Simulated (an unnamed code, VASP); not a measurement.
## MgO: VASP beside the unnamed code

Contents of INCAR:

```
SYSTEM = MgO
PREC = Accurate
ENCUT = 520
EDIFF = 1E-6
ISMEAR = 0
SIGMA = 0.02
LREAL = .FALSE.
LASPH = .TRUE.
NELM = 120
ALGO = Normal
ISIF = 2
LWAVE = .FALSE.
LCHARG = .TRUE.
LDIPOL = .TRUE.
IDIPOL = 3
DIPOL = 0.5 0.5 0.500
LELF = .TRUE.
LVHAR = .TRUE.
LVACPOTAV = .TRUE.
NBANDS = 11
GGA_COMPAT = .FALSE.
NELMDL = -8
```

The input KPOINTS:

```
Automatic mesh
0
G
  9 9 1
  0 0 0
```

File POSCAR:

```
MgO
1.0
    3.3330000000      0.0000000000      0.0000000000
   -1.6665000000      2.8864626708      0.0000000000
    0.0000000000      0.0000000000     28.0000000000
Mg O
1 1
Direct
    0.3333333333      0.6666666667      0.5000000000
    0.6666666667      0.3333333333      0.5000000000
```

Input for the unnamed code:

```yaml
crystal:
  lattice:
    - [3.333, 0.0, 0.0]
    - [-1.6665, 2.8864626708, 0.0]
    - [0.0, 0.0, 28.0]
  atoms:
    - { symbol: Mg, position: [0.3333333333, 0.6666666667, 0.5] }
    - { symbol: O, position: [0.6666666667, 0.3333333333, 0.5] }
  periodic: [true, true, false]
basis:
  ecutwfc: 420
kpoints:
  mp_grid: { grid: [9, 9, 1] }
hamiltonian:
  xc: lda
  pseudopotentials: { kind: paw, paw: { folder: soft_1 } }
scf:
  occupations: { method: gaussian, width: 0.02 }
output:
  forces: true
  stress: true
  eigenvalues: true
```

Alike in both runs: task single point; functional LDA; k mesh 9 × 9 × 1; occupations gaussian, width 0.02 eV; no spin polarisation.

```csv
,VASP,unnamed code
version,VASP 6.6.1,unnamed code
potentials or method,"VASP PAW LDA potentials, release 64 (Mg, O)","scalar-relativistic, plane waves, PAW"
plane-wave cutoff (eV),520,420
valence electrons in the cell,8,16
```

The unnamed code gave:

- gap on the k mesh at the Fermi level (eV): 3.30
- least direct gap on the mesh (eV): 3.67

Q: What did VASP give for the same quantities?

A: gap on the k mesh at the Fermi level (eV): 3.29; least direct gap on the mesh (eV): 3.67.

The unnamed code warns that its potentials were made for another functional, while VASP's fit it. LDA's correlation is that of Perdew and Zunger in VASP and of Perdew and Wang (1992) in the unnamed code. VASP's potentials hold 8 valence electrons a cell and the unnamed code's 16, so a difference there can come from the potentials and not from the codes.

How long it took:

- unnamed code: 3.4 s of wall time on 1 thread of an Intel Xeon Platinum 8488C (Sapphire Rapids), started by `dft run input.yaml --threads 1 --pin off --max-ram 3072MiB --backend cpu --events-out ev --progress --plain --runs-dir out`.

Each run was timed once on a shared host, so it is rough. A time includes anything else that the run computed. The unnamed code was a development build.
